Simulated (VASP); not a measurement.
# PtCCl2O (P4_2/m) in VASP: electric field gradients with PBE

Aim: the electric field gradients of PtCCl2O with PBE.

Program: VASP 6.6.1. These are calculated values, not measurements. Logs are shortened: lines on timing, memory, paths and dates and some standing lists are left out, and cuts for length are marked.

**1. The cell of the first run**

The structure is tetragonal, space group P4_2/m (No. 84). The conventional cell has a = 11.183 Å, b = 11.183 Å, c = 3.525 Å, α = 90.00°, β = 90.00°, γ = 90.00°. Within 2.5 Å of Pt (site symmetry m) lie 1 C at 1.85 Å and 3 Cl at 2.12 to 2.39 Å. C (site symmetry m) has 1 O at 1.07 Å within 1.4 Å. Within 3.3 Å of Cl (site symmetry m) lie 2 Pt at 2.28 to 2.39 Å and 1 C at 3.06 Å and 2 Cl at 3.17 to 3.22 Å. Cl (site symmetry m) has 1 Pt at 2.12 Å and 1 C at 2.80 Å within 2.9 Å. O (site symmetry m) has 1 C at 1.07 Å within 1.4 Å.

**2. Electric field gradients, PBE**

Contents of INCAR:

```
SYSTEM = PtCCl2O
PREC = Accurate
ENCUT = 520
EDIFF = 1E-8
ISMEAR = -1
SIGMA = 0.05
LREAL = Auto
LASPH = .True.
NELM = 60
ALGO = Normal
ISIF = 2
LWAVE = .False.
LCHARG = .False.
GGA = PE
LEFG = .True.
NBANDS = 84
```

Contents of KPOINTS:

```
regular mesh
0
Gamma
  3 3 9
  0 0 0
```

Contents of POSCAR:

```
PtCCl2O
1.0
   11.1830000000      0.0000000000      0.0000000000
    0.0000000000     11.1830000000      0.0000000000
    0.0000000000      0.0000000000      3.5250000000
Pt C Cl O
4 4 8 4
Direct
    0.3915000000      0.1090500000      0.0000000000
    0.8909500000      0.3915000000      0.5000000000
    0.6085000000      0.8909500000      0.0000000000
    0.1090500000      0.6085000000      0.5000000000
    0.2260000000      0.1030000000      0.0000000000
    0.8970000000      0.2260000000      0.5000000000
    0.7740000000      0.8970000000      0.0000000000
    0.1030000000      0.7740000000      0.5000000000
    0.5957000000      0.1045000000      0.0000000000
    0.8955000000      0.5957000000      0.5000000000
    0.4043000000      0.8955000000      0.0000000000
    0.1045000000      0.4043000000      0.5000000000
    0.3826000000      0.2987000000      0.0000000000
    0.7013000000      0.3826000000      0.5000000000
    0.6174000000      0.7013000000      0.0000000000
    0.2987000000      0.6174000000      0.5000000000
    0.1300000000      0.1000000000      0.0000000000
    0.9000000000      0.1300000000      0.5000000000
    0.8700000000      0.9000000000      0.0000000000
    0.1000000000      0.8700000000      0.5000000000
```

Potentials or basis: VASP PAW PBE potentials, release 64 (Pt, C, Cl, O).

On the command line:

```
$ cat potpaw_PBE.64/Pt/POTCAR potpaw_PBE.64/C/POTCAR potpaw_PBE.64/Cl/POTCAR potpaw_PBE.64/O/POTCAR > POTCAR
$ mpirun -np 1 vasp_std > vasp.out
```

OUTCAR:

```text
SYSTEM = PtCCl2O
   PREC = Accurate
   ENCUT = 520
   EDIFF = 1E-8
   ISMEAR = -1
   LREAL = Auto
   LASPH = .True.
   NELM = 60
   ISIF = 2
   GGA = PE

 ion  position               nearest neighbor table
   1  0.392  0.109  0.000-   5 1.85  13 2.12   9 2.28  11 2.39   3 3.44
   2  0.891  0.392  0.500-   6 1.85  14 2.12  10 2.28  12 2.39   4 3.44
   3  0.608  0.891  0.000-   7 1.85  15 2.12  11 2.28   9 2.39   1 3.44
   4  0.109  0.608  0.500-   8 1.85  16 2.12  12 2.28  10 2.39   2 3.44
   5  0.226  0.103  0.000-  17 1.07   1 1.85
   6  0.897  0.226  0.500-  18 1.07   2 1.85
   7  0.774  0.897  0.000-  19 1.07   3 1.85
   8  0.103  0.774  0.500-  20 1.07   4 1.85
   9  0.596  0.105  0.000-   1 2.28   3 2.39
  10  0.895  0.596  0.500-   2 2.28   4 2.39
  11  0.404  0.895  0.000-   3 2.28   1 2.39
  12  0.105  0.404  0.500-   4 2.28   2 2.39
  13  0.383  0.299  0.000-   1 2.12
  14  0.701  0.383  0.500-   2 2.12
  15  0.617  0.701  0.000-   3 2.12
  16  0.299  0.617  0.500-   4 2.12
  17  0.130  0.100  0.000-   5 1.07
  18  0.900  0.130  0.500-   6 1.07
  19  0.870  0.900  0.000-   7 1.07
  20  0.100  0.870  0.500-   8 1.07

  LATTYP: Found a simple tetragonal cell.
 ALAT       =    11.1830000000
 C/A-ratio  =     0.3152105875

  Lattice vectors:

 A1 = (  11.1830000000,   0.0000000000,   0.0000000000)
 A2 = (   0.0000000000,  11.1830000000,   0.0000000000)
 A3 = (   0.0000000000,   0.0000000000,   3.5250000000)

Analysis of symmetry for initial positions (statically):
=====================================================================
 Subroutine PRICEL returns:
 Original cell was already a primitive cell.

 Routine SETGRP: Setting up the symmetry group for a
 simple tetragonal supercell.

 Subroutine GETGRP returns: Found  8 space group operations
 (whereof  4 operations were pure point group operations)
 out of a pool of 16 trial point group operations.

The static configuration has the point symmetry C_2h.
 The point group associated with its full space group is C_4h.

Analysis of symmetry for dynamics (positions and initial velocities):
=====================================================================
 Subroutine PRICEL returns:
 Original cell was already a primitive cell.

 Routine SETGRP: Setting up the symmetry group for a
 simple tetragonal supercell.

 Subroutine GETGRP returns: Found  8 space group operations
 (whereof  4 operations were pure point group operations)
 out of a pool of 16 trial point group operations.

The dynamic configuration has the point symmetry C_2h.
 The point group associated with its full space group is C_4h.

 Subroutine INISYM returns: Found  8 space group operations
 (whereof  4 operations are pure point group operations),
 and found     1 'primitive' translations

----------------------------------------------------------------------------------------

                                     Primitive cell

  volume of cell :     440.8347

  direct lattice vectors                    reciprocal lattice vectors
    11.183000000  0.000000000  0.000000000     0.089421443  0.000000000  0.000000000
     0.000000000 11.183000000  0.000000000     0.000000000  0.089421443  0.000000000
     0.000000000  0.000000000  3.525000000     0.000000000  0.000000000  0.283687943

  length of vectors
    11.183000000 11.183000000  3.525000000     0.089421443  0.089421443  0.283687943

  position of ions in fractional coordinates (direct lattice)
     0.391500000  0.109050000  0.000000000
     0.890950000  0.391500000  0.500000000
     0.608500000  0.890950000  0.000000000
     0.109050000  0.608500000  0.500000000
     0.226000000  0.103000000  0.000000000
     0.897000000  0.226000000  0.500000000
[... 12 lines left out ...]
     0.870000000  0.900000000  0.000000000
     0.100000000  0.870000000  0.500000000

  ion indices of the primitive-cell ions
   primitive index   ion index
                 1           1
                 2           2
                 3           3
                 4           4
                 5           5
[... 54 lines left out ...]
  0.333333  0.000000  0.333333      8.000000
  0.333333  0.333333  0.333333      8.000000
  0.000000  0.000000  0.444444      2.000000
  0.333333  0.000000  0.444444      8.000000
  0.333333  0.333333  0.444444      8.000000
   k-points           NKPTS =     15   k-points in BZ     NKDIM =     15   number of bands    NBANDS=     84
   number of dos      NEDOS =    301   number of ions     NIONS =     20
   total plane-waves  NPLWV = 197568
   dimension x,y,z NGX =    84 NGY =   84 NGZ =   28
   dimension x,y,z NGXF=   168 NGYF=  168 NGZF=   56
   ions per type =               4   4   8   4
   NGX,Y,Z   is equivalent  to a cutoff of  12.49, 12.49, 13.21 a.u.
   NGXF,Y,Z  is equivalent  to a cutoff of  24.97, 24.97, 26.41 a.u.
 SYSTEM =  PtCCl2O
   PREC   = accura    normal or accurate (medium, high low for compatibility)
   ISTART =      0    job   : 0-new  1-cont  2-samecut
   ICHARG =      2    charge: 1-file 2-atom 10-const
   ISPIN  =      1    spin polarized calculation?
   LNONCOLLINEAR =      F non collinear calculations
   LSORBIT =      F    spin-orbit coupling
   LASPH  =      T    aspherical Exc in radial PAW
   ENCUT  =  520.0 eV  38.22 Ry    6.18 a.u.  20.79 20.79  6.55*2*pi/ulx,y,z
   NELM   =     60;   NELMIN=  2; NELMDL= -5     # of ELM steps
   EDIFF  = 0.1E-07   stopping-criterion for ELM
   LREAL  =      T    real-space projection
   EDIFFG = 0.1E-06   stopping-criterion for IOM
   NSW    =      0    number of steps for IOM
   IBRION =     -1    ionic relax: 0-MD 1-quasi-New 2-CG
   NFREE  =      0    steps in history (QN), initial steepest desc. (CG)
   ISIF   =      2    stress and relaxation
   ISYM   =      2    0-nonsym 1-usesym 2-fastsym
   POTIM  = 0.5000    time-step for ionic-motion
   TEBEG  =    0.0;   TEEND  =   0.0 temperature during run
   PSTRESS=    0.0 pullay stress
   NELECT =     136.0000    total number of electrons
   NUPDOWN=      -1.0000    fix difference up-down
   EMIN   =  10.00;   EMAX   =-10.00  energy-range for DOS
   EFERMI =   0.00;   METHOD = LEGACY
   ISMEAR =    -1;   SIGMA  =   0.05  broadening in eV -4-tet -1-fermi 0-gaus
   EFERMI_NEDOS =   21; number of points for ismear=-14 and -15
   IALGO  =     38    algorithm
   IMIX   =      4    mixing-type and parameters
     AMIX     =   0.40;   BMIX     =  1.00
     AMIX_MAG =   1.60;   BMIX_MAG =  1.00
  volume/ion in A,a.u.               =      22.04       148.74
  Fermi-wavevector in a.u.,A,eV,Ry     =   1.106189  2.090393 16.648815  1.223653
  Thomas-Fermi vector in A             =   2.242686
   LORBIT       =      0    0 simple, 1 ext, 2 COOP (PROOUT), +10 PAW based schemes
   GGA     = PE    functional components
   LHFCALC =     F    Hartree Fock is set to
   AEXX    =    0.0000 exact exchange contribution
   IVDW    =     0    specifies the selected vdW correction
   LEPSILON=     F    determine dielectric tensor
   LRPA    =     F    only Hartree local field effects (RPA)
 non-spin polarized calculation
  energy-cutoff  :      520.00
  volume of cell :      440.83
 maximum number of plane-waves:     11920
 NGX is ok and might be reduce to    84

 number of electron     135.9999995 magnetization

 Free energy of the ion-electron system (eV)
  ---------------------------------------------------
  ext. energy  EPLUGINS =         0.00000000
  ---------------------------------------------------
  free energy    TOTEN  =      -103.73527316 eV

  energy without entropy =     -103.73527278  energy(sigma->0) =     -103.73527297

 E-fermi :   2.3670     XC(G=0):  -8.2528

 val. band max:        1.6361797622   @ k =   0.3333   0.3333   0.0000
 cond. band min:       3.0757369503   @ k =   0.3333   0.3333   0.0000
 fundamental gap:      1.4395571882
 Fermi energy:         2.3670448350

 k-point     1 :       0.0000    0.0000    0.0000
  band No.  band energies     occupation
      1     -24.4408      2.00000
      2     -24.3982      2.00000
      3     -24.3982      2.00000
      4     -24.3610      2.00000
      5     -14.7644      2.00000
      6     -14.7368      2.00000
[... 1234 lines left out ...]
     79       5.0679      0.00000
     80       5.1156      0.00000
 [bands above 80 left out]

------------------------ aborting loop because EDIFF is reached ----------------------------------------

  FORCE on cell =-STRESS in cart. coord.  units (eV):
  Direction    XX          YY          ZZ          XY          YZ          ZX
  --------------------------------------------------------------------------------------
  -------------------------------------------------------------------------------------
  Total       46.0684352     46.0684352      7.3859629     -0.0000564      0.0000000      0.0000000
  in kB      167.4319258    167.4319258     26.8436725     -0.0002049      0.0000000      0.0000000
  external PRESSURE =     120.5691747 kB  Pullay stress =       0.0000000 kB

 VOLUME and BASIS-vectors are now :
 -----------------------------------------------------------------------------
  energy-cutoff  :      520.00
  volume of cell :      440.83
      direct lattice vectors                 reciprocal lattice vectors
    11.183000000  0.000000000  0.000000000     0.089421443  0.000000000  0.000000000
     0.000000000 11.183000000  0.000000000     0.000000000  0.089421443  0.000000000
     0.000000000  0.000000000  3.525000000     0.000000000  0.000000000  0.283687943

 POSITION                                       TOTAL-FORCE (eV/Angst)
 -----------------------------------------------------------------------------------
      4.37814      1.21951      0.00000        -1.446016     -3.370431     -0.000000
      9.96349      4.37814      1.76250         3.370431     -1.446016     -0.000000
      6.80486      9.96349      0.00000         1.446016      3.370431     -0.000000
      1.21951      6.80486      1.76250        -3.370431      1.446016     -0.000000
      2.52736      1.15185      0.00000        11.782359      0.529703      0.000000
     10.03115      2.52736      1.76250        -0.529703     11.782359      0.000000
[... 12 lines left out ...]
      9.72921     10.06470      0.00000        11.629638      0.353357     -0.000000
      1.11830      9.72921      1.76250        -0.353357     11.629638     -0.000000
 -----------------------------------------------------------------------------------
    total drift:                                0.000000     -0.000000     -0.000000

  FREE ENERGIE OF THE ION-ELECTRON SYSTEM (eV)
  ---------------------------------------------------
  free  energy   TOTEN  =      -103.7352731590 eV

  energy  without entropy=     -103.7352727844  energy(sigma->0) =     -103.73527297

 Electric field gradients (V/A^2)
---------------------------------------------------------------------
 ion       V_xx      V_yy      V_zz      V_xy      V_xz      V_yz
---------------------------------------------------------------------
   1    -341.076   -43.275   384.350    64.034    -0.000     0.000
   2     -43.275  -341.076   384.350   -64.034     0.000    -0.000
   3    -341.076   -43.275   384.350    64.034     0.000    -0.000
   4     -43.275  -341.076   384.350   -64.034    -0.000     0.000
   5     -76.003    40.799    35.205    -3.962    -0.000     0.000
   6      40.799   -76.003    35.205     3.962     0.000     0.000
[... 12 lines left out ...]
  19     -56.355    34.836    21.519    -5.295     0.000    -0.000
  20      34.836   -56.355    21.519     5.295     0.000    -0.000
---------------------------------------------------------------------

 Electric field gradients after diagonalization (V/A^2)
 (convention: |V_zz| > |V_xx| > |V_yy|)
----------------------------------------------------------------------
 ion       V_xx      V_yy      V_zz     asymmetry (V_yy - V_xx)/ V_zz
----------------------------------------------------------------------
   1    -354.261   -30.090   384.350       0.843
   2    -354.261   -30.090   384.350       0.843
   3    -354.261   -30.090   384.350       0.843
   4    -354.261   -30.090   384.350       0.843
   5      40.933    35.205   -76.138       0.075
   6      40.933    35.205   -76.138       0.075
[... 12 lines left out ...]
  19      35.142    21.519   -56.662       0.240
  20      35.142    21.519   -56.662       0.240
----------------------------------------------------------------------

           NMR quadrupolar parameters

 Cq : quadrupolar parameter    Cq=e*Q*V_zz/h
 eta: asymmetry parameters     (V_yy - V_xx)/ V_zz
 Q  : nuclear electric quadrupole moment in mb (millibarn)
----------------------------------------------------------------------
 ion       Cq(MHz)       eta       Q (mb)
----------------------------------------------------------------------
   1       0.929       0.843       1.000
   2       0.929       0.843       1.000
   3       0.929       0.843       1.000
   4       0.929       0.843       1.000
   5      -0.184       0.075       1.000
   6      -0.184       0.075       1.000
[... 12 lines left out ...]
  19      -0.137       0.240       1.000
  20      -0.137       0.240       1.000
----------------------------------------------------------------------
```

Run time: 19 min. Hardware: 1 thread of Intel Xeon 8481C, shared host; peak memory 0.68 GiB.

What came out:

* Free energy: -103.7353 eV
* Pressure: 12.1 GPa
* Largest force: 11.794 eV/Å
* Band gap on the k mesh: 1.44 eV
* Largest electric field gradient by atom: Pt +384.4; C -76.1; Cl -183.5, +309.1 (each value once); O -56.7 V/Å²

Forces on the atoms (eV/Å):
```
Pt   -1.446  -3.370   0.000
Pt    3.370  -1.446   0.000
Pt    1.446   3.370   0.000
Pt   -3.370   1.446   0.000
C    11.782   0.530   0.000
C    -0.530  11.782   0.000
C   -11.782  -0.530   0.000
C     0.530 -11.782   0.000
Cl    0.815   0.204   0.000
Cl   -0.204   0.815   0.000
Cl   -0.815  -0.204   0.000
Cl    0.204  -0.815   0.000
Cl    0.149   3.339   0.000
Cl   -3.339   0.149   0.000
Cl   -0.149  -3.339   0.000
Cl    3.339  -0.149   0.000
O   -11.630  -0.353   0.000
O     0.353 -11.630   0.000
O    11.630   0.353   0.000
O    -0.353  11.630   0.000
```

Electric field gradients, principal values (V/Å²):
| atom | least | middle | greatest (by size) |
| --- | --- | --- | --- |
| 1 Pt | -30.090 | -354.261 | 384.350 |
| 2 Pt | -30.090 | -354.261 | 384.350 |
| 3 Pt | -30.090 | -354.261 | 384.350 |
| 4 Pt | -30.090 | -354.261 | 384.350 |
| 5 C | 35.205 | 40.933 | -76.138 |
| 6 C | 35.205 | 40.933 | -76.138 |
| 7 C | 35.205 | 40.933 | -76.138 |
| 8 C | 35.205 | 40.933 | -76.138 |
| 9 Cl | 50.245 | 133.283 | -183.527 |
| 10 Cl | 50.245 | 133.283 | -183.527 |
| 11 Cl | 50.245 | 133.283 | -183.527 |
| 12 Cl | 50.245 | 133.283 | -183.527 |
| 13 Cl | -150.525 | -158.602 | 309.127 |
| 14 Cl | -150.525 | -158.602 | 309.127 |
| 15 Cl | -150.525 | -158.602 | 309.127 |
| 16 Cl | -150.525 | -158.602 | 309.127 |
| 17 O | 21.519 | 35.142 | -56.662 |
| 18 O | 21.519 | 35.142 | -56.662 |
| 19 O | 21.519 | 35.142 | -56.662 |
| 20 O | 21.519 | 35.142 | -56.662 |

Caveat: the stress differs along the axes, from 3 to 17 GPa; without QUAD_EFG the Cq values of the log hold for a quadrupole moment of 1 mb, not for the nuclei; spin-orbit coupling is left out, which moves the levels of the heavy elements; forces of over 1 eV/Å act on the atoms, so gaps and moduli don't describe the material at rest. As with any semilocal functional, this PBE gap is likely too small.
